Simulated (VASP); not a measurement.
# SrHS (P4/nmm) in VASP: single point with PBE

Aim: the single point of SrHS with PBE.

Program: VASP 6.6.1. These are calculated values, not measurements. Logs are shortened: lines on timing, memory, paths and dates and some standing lists are left out, and cuts for length are marked.

## 1. The cell of the first run

The structure is tetragonal, space group P4/nmm (No. 129). Conventional cell: a = 4.101 Å, b = 4.101 Å, c = 7.028 Å, α = 90.00°, β = 90.00°, γ = 90.00°. Within 3.2 Å of Sr (site symmetry 4mm) lie 4 H at 2.32 Å and 4 S at 3.12 Å. Within 3.1 Å of H (site symmetry -4m2) lie 4 Sr at 2.32 Å and 4 H at 2.90 Å and 4 S at 3.04 Å. Within 4.2 Å of S (site symmetry 4mm) lie 4 H at 3.04 Å and 6 Sr at 3.12 to 3.69 Å and 8 S at 3.85 to 4.10 Å.

## 2. Single point, PBE

File POSCAR:

```
SrHS
1.0
    4.1012360000      0.0000000000      0.0000000000
    0.0000000000      4.1012360000      0.0000000000
    0.0000000000      0.0000000000      7.0282110000
Sr H S
2 2 2
Direct
    0.0000000000      0.5000000000      0.1550000000
    0.5000000000      0.0000000000      0.8450000000
    0.0000000000      0.0000000000      0.0000000000
    0.5000000000      0.5000000000      0.0000000000
    0.0000000000      0.5000000000      0.6800000000
    0.5000000000      0.0000000000      0.3200000000
```

File INCAR.step1:

```
ALGO     = Normal         # electronic algorithm
EDIFF    = 1E-6           # SCF threshold, eV
ENCUT    = 400            # plane-wave cutoff, eV
GGA      = PE             # functional
GGA_COMPAT= F            
ISIF     = 2              # what is computed and relaxed
ISMEAR   = -1             # smearing method
LASPH    = T              # aspherical terms in the spheres
LCHARG   = T              # write CHGCAR
LORBIT   = 11             # projections on sites
LREAL    = F              # projectors in reciprocal space
LWAVE    = F              # write WAVECAR
NBANDS   = 26             # bands
NEDOS    = 2001           # points of the DOS
NELM     = 120            # most SCF steps
PREC     = Accurate       # precision mode
SIGMA    = 0.1            # smearing width, eV
```

File KPOINTS.step1:

```
k-points
0
Gamma
  8 8 5
```

File INCAR.step2:

```
ALGO     = Normal         # electronic algorithm
EDIFF    = 1E-6           # SCF threshold, eV
ENCUT    = 400            # plane-wave cutoff, eV
GGA      = PE             # functional
GGA_COMPAT= F            
ICHARG   = 11             # starting density
ISIF     = 2              # what is computed and relaxed
ISMEAR   = -5             # smearing method
LASPH    = T              # aspherical terms in the spheres
LCHARG   = F              # write CHGCAR
LORBIT   = 11             # projections on sites
LREAL    = F              # projectors in reciprocal space
LWAVE    = F              # write WAVECAR
NEDOS    = 1001           # points of the DOS
NELM     = 120            # most SCF steps
PREC     = Accurate       # precision mode
SIGMA    = 0.1            # smearing width, eV
```

File KPOINTS.step2:

```
k-points
0
Gamma
  12 12 8
```

Potentials or basis: VASP PAW PBE potentials, release 64 (Sr_sv, H, S).

The run is started by

```bash
$ cat potpaw_PBE.64/Sr_sv/POTCAR potpaw_PBE.64/H/POTCAR potpaw_PBE.64/S/POTCAR > POTCAR
$ cp INCAR.step1 INCAR
$ cp KPOINTS.step1 KPOINTS
$ mpirun -np 1 vasp_std > vasp.out
$ cp INCAR.step2 INCAR
$ cp KPOINTS.step2 KPOINTS
$ mpirun -np 1 vasp_std > vasp.out
```

OUTCAR:

```text
EDIFF = 1E-6
   ENCUT = 400
   GGA = PE
   ICHARG = 11
   ISIF = 2
   ISMEAR = -5
   LASPH = T
   LORBIT = 11
   LREAL = F
   NELM = 120
   PREC = Accurate

 ion  position               nearest neighbor table
   1  0.000  0.500  0.155-   3 2.32   4 2.32   3 2.32   4 2.32   6 3.12   6 3.12   6 3.12   6 3.12
                             5 3.34   2 3.63   2 3.63   2 3.63   2 3.63   5 3.69
   2  0.500  0.000  0.845-   3 2.32   4 2.32   4 2.32   3 2.32   5 3.12   5 3.12   5 3.12   5 3.12
                             6 3.34   1 3.63   1 3.63   1 3.63   1 3.63   6 3.69
   3  0.000  0.000  0.000-   1 2.32   2 2.32   1 2.32   2 2.32
   4  0.500  0.500  0.000-   1 2.32   2 2.32   2 2.32   1 2.32
   5  0.000  0.500  0.680-   2 3.12   2 3.12   2 3.12   2 3.12   1 3.34   1 3.69
   6  0.500  0.000  0.320-   1 3.12   1 3.12   1 3.12   1 3.12   2 3.34   2 3.69

  LATTYP: Found a simple tetragonal cell.
 ALAT       =     4.1012360000
 C/A-ratio  =     1.7136811927

  Lattice vectors:

 A1 = (   4.1012360000,   0.0000000000,   0.0000000000)
 A2 = (   0.0000000000,   4.1012360000,   0.0000000000)
 A3 = (   0.0000000000,   0.0000000000,   7.0282110000)

Analysis of symmetry for initial positions (statically):
=====================================================================
 Subroutine PRICEL returns:
 Original cell was already a primitive cell.

 Routine SETGRP: Setting up the symmetry group for a
 simple tetragonal supercell.

 Subroutine GETGRP returns: Found 16 space group operations
 (whereof  8 operations were pure point group operations)
 out of a pool of 16 trial point group operations.

The static configuration has the point symmetry D_2d.
 The point group associated with its full space group is D_4h.

Analysis of symmetry for dynamics (positions and initial velocities):
=====================================================================
 Subroutine PRICEL returns:
 Original cell was already a primitive cell.

 Routine SETGRP: Setting up the symmetry group for a
 simple tetragonal supercell.

 Subroutine GETGRP returns: Found 16 space group operations
 (whereof  8 operations were pure point group operations)
 out of a pool of 16 trial point group operations.

The dynamic configuration has the point symmetry D_2d.
 The point group associated with its full space group is D_4h.

 Subroutine INISYM returns: Found 16 space group operations
 (whereof  8 operations are pure point group operations),
 and found     1 'primitive' translations

----------------------------------------------------------------------------------------

                                     Primitive cell

  volume of cell :     118.2155

  direct lattice vectors                    reciprocal lattice vectors
     4.101236000  0.000000000  0.000000000     0.243828934  0.000000000  0.000000000
     0.000000000  4.101236000  0.000000000     0.000000000  0.243828934  0.000000000
     0.000000000  0.000000000  7.028211000     0.000000000  0.000000000  0.142283719

  length of vectors
     4.101236000  4.101236000  7.028211000     0.243828934  0.243828934  0.142283719

  position of ions in fractional coordinates (direct lattice)
     0.000000000  0.500000000  0.155000000
     0.500000000  0.000000000  0.845000000
     0.000000000  0.000000000  0.000000000
     0.500000000  0.500000000  0.000000000
     0.000000000  0.500000000  0.680000000
     0.500000000  0.000000000  0.320000000

  ion indices of the primitive-cell ions
   primitive index   ion index
                 1           1
                 2           2
                 3           3
                 4           4
                 5           5
                 6           6

----------------------------------------------------------------------------------------

 KPOINTS: k-points

Automatic generation of k-mesh.
 Grid dimensions read from file:
 generate k-points for:   12   12    8

 Generating k-lattice:

  Cartesian coordinates                     Fractional coordinates (reciprocal lattice)
     0.020319078  0.000000000  0.000000000     0.083333333  0.000000000  0.000000000
     0.000000000  0.020319078  0.000000000     0.000000000  0.083333333  0.000000000
     0.000000000  0.000000000  0.017785465     0.000000000  0.000000000  0.125000000

  Length of vectors
     0.020319078  0.020319078  0.017785465

  Shift w.r.t. Gamma in fractional coordinates (k-lattice)
     0.000000000  0.000000000  0.000000000

 TETIRR: Found   1728 inequivalent tetrahedra from     6912

 Subroutine IBZKPT returns following result:
 ===========================================

 Found    140 irreducible k-points:

 Following reciprocal coordinates:
            Coordinates               Weight
  0.000000  0.000000  0.000000      1.000000
  0.083333  0.000000  0.000000      4.000000
  0.166667  0.000000  0.000000      4.000000
  0.250000  0.000000  0.000000      4.000000
  0.333333  0.000000  0.000000      4.000000
  0.416667  0.000000  0.000000      4.000000
[... 16 lines left out ...]
  0.333333  0.333333  0.000000      4.000000
  0.416667  0.333333  0.000000      8.000000
 [... further k-points ...]
   k-points           NKPTS =    140   k-points in BZ     NKDIM =    140   number of bands    NBANDS=     21
   number of dos      NEDOS =   1001   number of ions     NIONS =      6
   total plane-waves  NPLWV =  37632
   dimension x,y,z NGX =    28 NGY =   28 NGZ =   48
   dimension x,y,z NGXF=    56 NGYF=   56 NGZF=   96
   ions per type =               2   2   2
   NGX,Y,Z   is equivalent  to a cutoff of  11.35, 11.35, 11.35 a.u.
   NGXF,Y,Z  is equivalent  to a cutoff of  22.70, 22.70, 22.71 a.u.
 SYSTEM =  unknown system
   PREC   = accura    normal or accurate (medium, high low for compatibility)
   ISTART =      0    job   : 0-new  1-cont  2-samecut
   ICHARG =     11    charge: 1-file 2-atom 10-const
   ISPIN  =      1    spin polarized calculation?
   LNONCOLLINEAR =      F non collinear calculations
   LSORBIT =      F    spin-orbit coupling
   LASPH  =      T    aspherical Exc in radial PAW
   ENCUT  =  400.0 eV  29.40 Ry    5.42 a.u.   6.69  6.69 11.46*2*pi/ulx,y,z
   NELM   =    120;   NELMIN=  2; NELMDL=  0     # of ELM steps
   EDIFF  = 0.1E-05   stopping-criterion for ELM
   LREAL  =      F    real-space projection
   EDIFFG = 0.1E-04   stopping-criterion for IOM
   NSW    =      0    number of steps for IOM
   IBRION =     -1    ionic relax: 0-MD 1-quasi-New 2-CG
   NFREE  =      0    steps in history (QN), initial steepest desc. (CG)
   ISIF   =      2    stress and relaxation
   ISYM   =      2    0-nonsym 1-usesym 2-fastsym
   POTIM  = 0.5000    time-step for ionic-motion
   TEBEG  =    0.0;   TEEND  =   0.0 temperature during run
   PSTRESS=    0.0 pullay stress
   NELECT =      34.0000    total number of electrons
   NUPDOWN=      -1.0000    fix difference up-down
   EMIN   =  10.00;   EMAX   =-10.00  energy-range for DOS
   EFERMI =   0.00;   METHOD = LEGACY
   ISMEAR =    -5;   SIGMA  =   0.10  broadening in eV -4-tet -1-fermi 0-gaus
   EFERMI_NEDOS =   21; number of points for ismear=-14 and -15
   IALGO  =     38    algorithm
   IMIX   =      4    mixing-type and parameters
     AMIX     =   0.40;   BMIX     =  1.00
     AMIX_MAG =   1.60;   BMIX_MAG =  1.00
  volume/ion in A,a.u.               =      19.70       132.96
  Fermi-wavevector in a.u.,A,eV,Ry     =   1.080628  2.042092 15.888308  1.167758
  Thomas-Fermi vector in A             =   2.216624
   LORBIT       =     11    0 simple, 1 ext, 2 COOP (PROOUT), +10 PAW based schemes
   GGA     = PE    functional components
   LHFCALC =     F    Hartree Fock is set to
   AEXX    =    0.0000 exact exchange contribution
   IVDW    =     0    specifies the selected vdW correction
   LEPSILON=     F    determine dielectric tensor
   LRPA    =     F    only Hartree local field effects (RPA)
 non-spin polarized calculation
 Fermi weights with tetrahedron method with Bloechl corrections
  energy-cutoff  :      400.00
  volume of cell :      118.22
 maximum number of plane-waves:      2166
 NGX is ok and might be reduce to    28

 number of electron      34.0000001 magnetization

 Free energy of the ion-electron system (eV)
  ---------------------------------------------------
  ext. energy  EPLUGINS =         0.00000000
  ---------------------------------------------------
  free energy    TOTEN  =       -21.90717923 eV

  energy without entropy =      -21.90717923  energy(sigma->0) =      -21.90717923

 E-fermi :   1.1450     XC(G=0):  -9.0141

 val. band max:        1.1573094082   @ k =   0.2500   0.1667   0.3750
 cond. band min:       1.1344708816   @ k =   0.5000   0.1667   0.2500
 fundamental gap:     -0.0228385266
 Fermi energy:         1.1449737963

 k-point     1 :       0.0000    0.0000    0.0000
  band No.  band energies     occupation
      1     -31.9005      2.00000
      2     -31.8116      2.00000
      3     -14.2121      2.00000
      4     -13.9860      2.00000
      5     -13.9860      2.00000
      6     -13.8780      2.00000
[... 13 lines left out ...]
     20       6.3851      0.00000
     21       6.3958      0.00000

 k-point     2 :       0.0833    0.0000    0.0000
  band No.  band energies     occupation
      1     -31.8982      2.00000
      2     -31.8123      2.00000
      3     -14.2119      2.00000
      4     -14.0310      2.00000
      5     -13.9801      2.00000
      6     -13.8510      2.00000
[... 13 lines left out ...]
     20       6.1476      0.00000
     21       6.3104      0.00000
[... 487 lines left out ...]
      5     -14.0597      2.00000
      6     -13.9283      2.00000
[... 13 lines left out ...]
     20       6.4768      0.00000
     21       7.4116      0.00000

 k-point    24 :       0.4167    0.3333    0.0000
  band No.  band energies     occupation
      1     -31.8432      2.00000
      2     -31.8316      2.00000
      3     -14.3085      2.00000
      4     -14.2813      2.00000
      5     -14.0193      2.00000
      6     -13.9436      2.00000
[... 13 lines left out ...]
     20       6.3270      0.00000
     21       7.8282      0.00000

 [... further k-points ...]
[... 5 lines left out ...]
  --------------------------------------------------------------------------------------
  -------------------------------------------------------------------------------------
  Total        2.3071351      2.3071351     -1.2439781      0.0000000      0.0000000     -0.0000000
  in kB       31.2686620     31.2686620    -16.8596680      0.0000000      0.0000000     -0.0000000
  external PRESSURE =      15.2258854 kB  Pullay stress =       0.0000000 kB

 VOLUME and BASIS-vectors are now :
 -----------------------------------------------------------------------------
  energy-cutoff  :      400.00
  volume of cell :      118.22
      direct lattice vectors                 reciprocal lattice vectors
     4.101236000  0.000000000  0.000000000     0.243828934  0.000000000  0.000000000
     0.000000000  4.101236000  0.000000000     0.000000000  0.243828934  0.000000000
     0.000000000  0.000000000  7.028211000     0.000000000  0.000000000  0.142283719

 POSITION                                       TOTAL-FORCE (eV/Angst)
 -----------------------------------------------------------------------------------
      0.00000      2.05062      1.08937        -0.000000     -0.000000      1.987965
      2.05062      0.00000      5.93884         0.000000      0.000000     -1.987965
      0.00000      0.00000      0.00000        -0.000000      0.000000      0.000000
      2.05062      2.05062      0.00000         0.000000      0.000000      0.000000
      0.00000      2.05062      4.77918        -0.000000      0.000000      0.672751
      2.05062      0.00000      2.24903        -0.000000      0.000000     -0.672751
 -----------------------------------------------------------------------------------
    total drift:                               -0.000000      0.000000     -0.000000

  FREE ENERGIE OF THE ION-ELECTRON SYSTEM (eV)
  ---------------------------------------------------
  free  energy   TOTEN  =       -21.9071792289 eV

  energy  without entropy=      -21.9071792289  energy(sigma->0) =      -21.90717923

 total charge

# of ion       s       p       d       tot
------------------------------------------
    1        2.013   5.786   0.251   8.049
    2        2.013   5.786   0.251   8.049
    3        0.540   0.003   0.000   0.543
    4        0.540   0.003   0.000   0.543
    5        1.357   2.272   0.000   3.630
    6        1.357   2.272   0.000   3.630
--------------------------------------------------
tot          7.819  16.123   0.501  24.444
```

It took 3.2 min on 1 thread of Intel Xeon 8481C, shared host; peak memory 0.34 GiB.

What came out:

```
Valence electrons inside the program's atomic spheres : Sr 8.05; H 0.54; S 3.63
```
